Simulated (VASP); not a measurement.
# Si4IrPt (F-43m) in VASP: further runs

Si4IrPt is run at these levels: PBE; tasks: single point, relaxation of cell and atoms.

Everything below comes from runs of VASP 6.6.1. Logs are shortened: lines on timing, memory, paths and dates and some standing lists are left out, and cuts for length are marked.

### 1 The cell of the first run

Symmetry: F-43m, No. 216, cubic system. The conventional cell has a = 7.354 Å, b = 7.354 Å, c = 7.354 Å, α = 90.00°, β = 90.00°, γ = 90.00°. Si (site symmetry 3m) has 6 Si at 2.60 Å and 3 Ir at 3.05 Å and 3 Pt at 3.05 Å within 3.4 Å. Within 4.0 Å of Ir (site symmetry -43m) lie 12 Si at 3.05 Å and 4 Pt at 3.18 Å. Within 4.0 Å of Pt (site symmetry -43m) lie 12 Si at 3.05 Å and 4 Ir at 3.18 Å.

The cell was generated, and may not be a known phase.

### 2 Single point, PBE

Contents of INCAR:

```
SYSTEM = Si4IrPt
PREC = Accurate
ENCUT = 500
EDIFF = 1E-6
ISMEAR = 0
SIGMA = 0.1
LREAL = .False.
LASPH = .True.
NELM = 120
ALGO = Normal
ISIF = 2
LWAVE = .False.
LCHARG = .False.
GGA = PE
NBANDS = 26
GGA_COMPAT = .False.
```

Contents of KPOINTS:

```
regular mesh
0
Gamma
  4 4 4
  0 0 0
```

Contents of POSCAR:

```
Si4IrPt
1.0
    0.0000000000      3.6771146100      3.6771146100
    3.6771146100      0.0000000000      3.6771146100
    3.6771146100      3.6771146100      0.0000000000
Si Ir Pt
4 1 1
Direct
    0.3750000000      0.3750000000      0.8750000000
    0.3750000000      0.8750000000      0.3750000000
    0.8750000000      0.3750000000      0.3750000000
    0.3750000000      0.3750000000      0.3750000000
    0.0000000000      0.0000000000      0.0000000000
    0.7500000000      0.7500000000      0.7500000000
```

Potentials or basis: VASP PAW PBE potentials, release 64 (Si, Ir, Pt).

Launch:

```console
$ cat potpaw_PBE.64/Si/POTCAR potpaw_PBE.64/Ir/POTCAR potpaw_PBE.64/Pt/POTCAR > POTCAR
$ mpirun -np 1 vasp_std > vasp.out
```

OUTCAR:

```text
SYSTEM = Si4IrPt
   PREC = Accurate
   ENCUT = 500
   EDIFF = 1E-6
   ISMEAR = 0
   LREAL = .False.
   LASPH = .True.
   NELM = 120
   ISIF = 2
   GGA = PE

 ion  position               nearest neighbor table
   1  0.375  0.375  0.875-   4 2.60   2 2.60   3 2.60   4 2.60   2 2.60   3 2.60   5 3.05   5 3.05
                             6 3.05   6 3.05   5 3.05   6 3.05
   2  0.375  0.875  0.375-   4 2.60   1 2.60   1 2.60   3 2.60   4 2.60   3 2.60   6 3.05   5 3.05
                             5 3.05   6 3.05   5 3.05   6 3.05
   3  0.875  0.375  0.375-   4 2.60   1 2.60   2 2.60   1 2.60   2 2.60   4 2.60   6 3.05   5 3.05
                             6 3.05   5 3.05   6 3.05   5 3.05
   4  0.375  0.375  0.375-   1 2.60   2 2.60   3 2.60   1 2.60   2 2.60   3 2.60   5 3.05   6 3.05
                             5 3.05   6 3.05   5 3.05   6 3.05
   5  0.000  0.000  0.000-   1 3.05   2 3.05   3 3.05   2 3.05   3 3.05   4 3.05   1 3.05   3 3.05
                             4 3.05   1 3.05   2 3.05   4 3.05   6 3.18   6 3.18   6 3.18   6 3.18
   6  0.750  0.750  0.750-   1 3.05   2 3.05   4 3.05   1 3.05   3 3.05   4 3.05   2 3.05   3 3.05
                             4 3.05   1 3.05   2 3.05   3 3.05   5 3.18   5 3.18   5 3.18   5 3.18

  LATTYP: Found a face centered cubic cell.
 ALAT       =     7.3542292200

  Lattice vectors:

 A1 = (   0.0000000000,   3.6771146100,   3.6771146100)
 A2 = (   3.6771146100,   0.0000000000,   3.6771146100)
 A3 = (   3.6771146100,   3.6771146100,   0.0000000000)

Analysis of symmetry for initial positions (statically):
=====================================================================
 Subroutine PRICEL returns:
 Original cell was already a primitive cell.

 Routine SETGRP: Setting up the symmetry group for a
 face centered cubic supercell.

 Subroutine GETGRP returns: Found 24 space group operations
 (whereof 24 operations were pure point group operations)
 out of a pool of 48 trial point group operations.

The static configuration has the point symmetry T_d .

Analysis of symmetry for dynamics (positions and initial velocities):
=====================================================================
 Subroutine PRICEL returns:
 Original cell was already a primitive cell.

 Routine SETGRP: Setting up the symmetry group for a
 face centered cubic supercell.

 Subroutine GETGRP returns: Found 24 space group operations
 (whereof 24 operations were pure point group operations)
 out of a pool of 48 trial point group operations.

The dynamic configuration has the point symmetry T_d .

 Subroutine INISYM returns: Found 24 space group operations
 (whereof 24 operations are pure point group operations),
 and found     1 'primitive' translations

----------------------------------------------------------------------------------------

                                     Primitive cell

  volume of cell :      99.4378

  direct lattice vectors                    reciprocal lattice vectors
     0.000000000  3.677114610  3.677114610    -0.135976181  0.135976181  0.135976181
     3.677114610  0.000000000  3.677114610     0.135976181 -0.135976181  0.135976181
     3.677114610  3.677114610  0.000000000     0.135976181  0.135976181 -0.135976181

  length of vectors
     5.200225352  5.200225352  5.200225352     0.235517653  0.235517653  0.235517653

  position of ions in fractional coordinates (direct lattice)
     0.375000000  0.375000000  0.875000000
     0.375000000  0.875000000  0.375000000
     0.875000000  0.375000000  0.375000000
     0.375000000  0.375000000  0.375000000
     0.000000000  0.000000000  0.000000000
     0.750000000  0.750000000  0.750000000

  ion indices of the primitive-cell ions
   primitive index   ion index
                 1           1
                 2           2
                 3           3
                 4           4
                 5           5
                 6           6

----------------------------------------------------------------------------------------

 KPOINTS: regular mesh

Automatic generation of k-mesh.
 Grid dimensions read from file:
 generate k-points for:    4    4    4

 Generating k-lattice:

  Cartesian coordinates                     Fractional coordinates (reciprocal lattice)
    -0.033994045  0.033994045  0.033994045     0.250000000  0.000000000  0.000000000
     0.033994045 -0.033994045  0.033994045     0.000000000  0.250000000  0.000000000
     0.033994045  0.033994045 -0.033994045     0.000000000  0.000000000  0.250000000

  Length of vectors
     0.058879413  0.058879413  0.058879413

  Shift w.r.t. Gamma in fractional coordinates (k-lattice)
     0.000000000  0.000000000  0.000000000

 Subroutine IBZKPT returns following result:
 ===========================================

 Found      8 irreducible k-points:

 Following reciprocal coordinates:
            Coordinates               Weight
  0.000000  0.000000  0.000000      1.000000
  0.250000  0.000000  0.000000      8.000000
  0.500000  0.000000  0.000000      4.000000
  0.250000  0.250000  0.000000      6.000000
  0.500000  0.250000  0.000000     24.000000
 -0.250000  0.250000  0.000000     12.000000
  0.500000  0.500000  0.000000      3.000000
 -0.250000  0.500000  0.250000      6.000000
   k-points           NKPTS =      8   k-points in BZ     NKDIM =      8   number of bands    NBANDS=     26
   number of dos      NEDOS =    301   number of ions     NIONS =      6
   total plane-waves  NPLWV =  64000
   dimension x,y,z NGX =    40 NGY =   40 NGZ =   40
   dimension x,y,z NGXF=    80 NGYF=   80 NGZF=   80
   ions per type =               4   1   1
   NGX,Y,Z   is equivalent  to a cutoff of  12.79, 12.79, 12.79 a.u.
   NGXF,Y,Z  is equivalent  to a cutoff of  25.58, 25.58, 25.58 a.u.
 SYSTEM =  Si4IrPt
   PREC   = accura    normal or accurate (medium, high low for compatibility)
   ISTART =      0    job   : 0-new  1-cont  2-samecut
   ICHARG =      2    charge: 1-file 2-atom 10-const
   ISPIN  =      1    spin polarized calculation?
   LNONCOLLINEAR =      F non collinear calculations
   LSORBIT =      F    spin-orbit coupling
   LASPH  =      T    aspherical Exc in radial PAW
   ENCUT  =  500.0 eV  36.75 Ry    6.06 a.u.   9.48  9.48  9.48*2*pi/ulx,y,z
   NELM   =    120;   NELMIN=  2; NELMDL= -5     # of ELM steps
   EDIFF  = 0.1E-05   stopping-criterion for ELM
   LREAL  =      F    real-space projection
   EDIFFG = 0.1E-04   stopping-criterion for IOM
   NSW    =      0    number of steps for IOM
   IBRION =     -1    ionic relax: 0-MD 1-quasi-New 2-CG
   NFREE  =      0    steps in history (QN), initial steepest desc. (CG)
   ISIF   =      2    stress and relaxation
   ISYM   =      2    0-nonsym 1-usesym 2-fastsym
   POTIM  = 0.5000    time-step for ionic-motion
   TEBEG  =    0.0;   TEEND  =   0.0 temperature during run
   PSTRESS=    0.0 pullay stress
   NELECT =      35.0000    total number of electrons
   NUPDOWN=      -1.0000    fix difference up-down
   EMIN   =  10.00;   EMAX   =-10.00  energy-range for DOS
   EFERMI =   0.00;   METHOD = LEGACY
   ISMEAR =     0;   SIGMA  =   0.10  broadening in eV -4-tet -1-fermi 0-gaus
   EFERMI_NEDOS =   21; number of points for ismear=-14 and -15
   IALGO  =     38    algorithm
   IMIX   =      4    mixing-type and parameters
     AMIX     =   0.40;   BMIX     =  1.00
     AMIX_MAG =   1.60;   BMIX_MAG =  1.00
  volume/ion in A,a.u.               =      16.57       111.84
  Fermi-wavevector in a.u.,A,eV,Ry     =   1.155882  2.184301 18.178258  1.336064
  Thomas-Fermi vector in A             =   2.292507
   LORBIT       =      0    0 simple, 1 ext, 2 COOP (PROOUT), +10 PAW based schemes
   GGA     = PE    functional components
   LHFCALC =     F    Hartree Fock is set to
   AEXX    =    0.0000 exact exchange contribution
   IVDW    =     0    specifies the selected vdW correction
   LEPSILON=     F    determine dielectric tensor
   LRPA    =     F    only Hartree local field effects (RPA)
 non-spin polarized calculation
 Gauss-broadening in eV      SIGMA  =   0.10
  energy-cutoff  :      500.00
  volume of cell :       99.44
 maximum number of plane-waves:      2565
 NGX is ok and might be reduce to    40

 number of electron      35.0000001 magnetization

 Free energy of the ion-electron system (eV)
  ---------------------------------------------------
  ext. energy  EPLUGINS =         0.00000000
  ---------------------------------------------------
  free energy    TOTEN  =       -33.28149283 eV

  energy without entropy =      -33.25616805  energy(sigma->0) =      -33.26883044

 E-fermi :   8.2451     XC(G=0): -11.4062

 val. band max:        8.1673669817   @ k =  -0.2500   0.5000   0.2500
 cond. band min:       8.2510352942   @ k =   0.5000   0.0000   0.0000
 fundamental gap:      0.0836683125
 Fermi energy:         8.2451453116

 k-point     1 :       0.0000    0.0000    0.0000
  band No.  band energies     occupation
      1      -4.5093      2.00000
      2       1.6029      2.00000
      3       2.6757      2.00000
      4       2.6757      2.00000
      5       2.6757      2.00000
      6       3.4875      2.00000
[... 18 lines left out ...]
     25      11.7810      0.00000
     26      15.5468      0.00000

 k-point     2 :       0.2500    0.0000    0.0000
  band No.  band energies     occupation
      1      -4.0672      2.00000
      2      -0.1984      2.00000
      3       2.0480      2.00000
      4       2.0480      2.00000
      5       2.3598      2.00000
      6       3.8457      2.00000
[... 18 lines left out ...]
     25      13.2048      0.00000
     26      13.5234      0.00000

 k-point     3 :       0.5000    0.0000    0.0000
  band No.  band energies     occupation
      1      -3.2669      2.00000
      2      -1.6958      2.00000
      3       1.7150      2.00000
      4       1.7150      2.00000
      5       2.1382      2.00000
      6       4.2082      2.00000
[... 108 lines left out ...]
 k-point     7 :       0.5000    0.5000    0.0000
  band No.  band energies     occupation
      1      -2.3943      2.00000
      2      -2.3901      2.00000
      3       1.4684      2.00000
      4       1.4684      2.00000
      5       2.3540      2.00000
      6       2.3831      2.00000
[... 18 lines left out ...]
     25      13.1658      0.00000
     26      13.4152      0.00000

 k-point     8 :      -0.2500    0.5000    0.2500
  band No.  band energies     occupation
      1      -2.3267      2.00000
      2      -2.3223      2.00000
      3       0.6866      2.00000
      4       0.7091      2.00000
      5       3.9460      2.00000
      6       3.9486      2.00000
[... 18 lines left out ...]
     25      13.8252      0.00000
     26      13.8953      0.00000

------------------------ aborting loop because EDIFF is reached ----------------------------------------

  FORCE on cell =-STRESS in cart. coord.  units (eV):
  Direction    XX          YY          ZZ          XY          YZ          ZX
  --------------------------------------------------------------------------------------
  -------------------------------------------------------------------------------------
  Total       -9.7435615     -9.7435615     -9.7435615      0.0000000      0.0000000      0.0000000
  in kB     -156.9917460   -156.9917460   -156.9917460      0.0000000      0.0000000      0.0000000
  external PRESSURE =    -156.9917460 kB  Pullay stress =       0.0000000 kB

 VOLUME and BASIS-vectors are now :
 -----------------------------------------------------------------------------
  energy-cutoff  :      500.00
  volume of cell :       99.44
      direct lattice vectors                 reciprocal lattice vectors
     0.000000000  3.677114610  3.677114610    -0.135976181  0.135976181  0.135976181
     3.677114610  0.000000000  3.677114610     0.135976181 -0.135976181  0.135976181
     3.677114610  3.677114610  0.000000000     0.135976181  0.135976181 -0.135976181

 POSITION                                       TOTAL-FORCE (eV/Angst)
 -----------------------------------------------------------------------------------
      4.59639      4.59639      2.75784         0.072002      0.072002     -0.072002
      4.59639      2.75784      4.59639         0.072002     -0.072002      0.072002
      2.75784      4.59639      4.59639        -0.072002      0.072002      0.072002
      2.75784      2.75784      2.75784        -0.072002     -0.072002     -0.072002
      0.00000      0.00000      0.00000         0.000000      0.000000      0.000000
      5.51567      5.51567      5.51567         0.000000      0.000000      0.000000
 -----------------------------------------------------------------------------------
    total drift:                                0.000000      0.000000      0.000000

  FREE ENERGIE OF THE ION-ELECTRON SYSTEM (eV)
  ---------------------------------------------------
  free  energy   TOTEN  =       -33.2814928320 eV

  energy  without entropy=      -33.2561680493  energy(sigma->0) =      -33.26883044
```

Wall time 29 s (1 thread of Intel Xeon (Emerald Rapids), shared host); peak memory 0.24 GiB.

What came out:

- Free energy: -33.2815 eV
- Pressure: -15.7 GPa
- Band gap on the k mesh: zero (an odd number of electrons rules out a gap without spin polarisation)

Caveat: the k points lie up to 0.37 Å⁻¹ apart, too coarse for converged energies and pressures of a metal; spin-orbit coupling is left out, which moves the levels of the heavy elements; an odd number of electrons without spin polarisation forces a metal; a magnetic or distorted state may lie lower.

(Part 1 of 2 ends here.)

The gap in the log of VASP goes by the Fermi energy; the results here count the filled bands.